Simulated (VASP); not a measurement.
The system is Cl2, in a box.

```
CELL_PARAMETERS angstrom
12.00000 0.00000 0.00000
0.00000 12.30000 0.00000
0.00000 0.00000 12.60000
ATOMIC_POSITIONS crystal
Cl 0.50000 0.50000 0.42100
Cl 0.50000 0.50000 0.57900
```

Base run:

```yaml
Program: VASP 6.6.1
Functional: r2SCANh
Potentials_or_basis: VASP PAW PBE potentials, release 64 (Cl)
Cutoff: 520 eV
k_mesh: 1 × 1 × 1
Occupations: fermi-dirac, width 0.01 eV
Spin: no spin polarisation
```

Its results: gap between the frontier levels 4.43 eV; largest force 0.380 eV/Å.

**Question.** The run is repeated on the same cell with these changes: functional from r2SCANh to r2SCAN. What comes out?

**Answer.** Gap between the frontier levels 3.48 eV; largest force 0.212 eV/Å.

r2SCANh gives the wider gap, since exact exchange removes part of the self-interaction.

Caveats: the PAW data sets were made with another functional, which shifts forces and pressure a little.

Time and hardware: of two timed runs behind this (inputs of 2 atoms), the shorter took 8.6 min of wall time and the longer 8.7 min, on one MPI rank of AMD EPYC 7R13 (Zen 3) or Intel Xeon 6975P-C (Granite Rapids). The hosts were shared, so the times are rough.
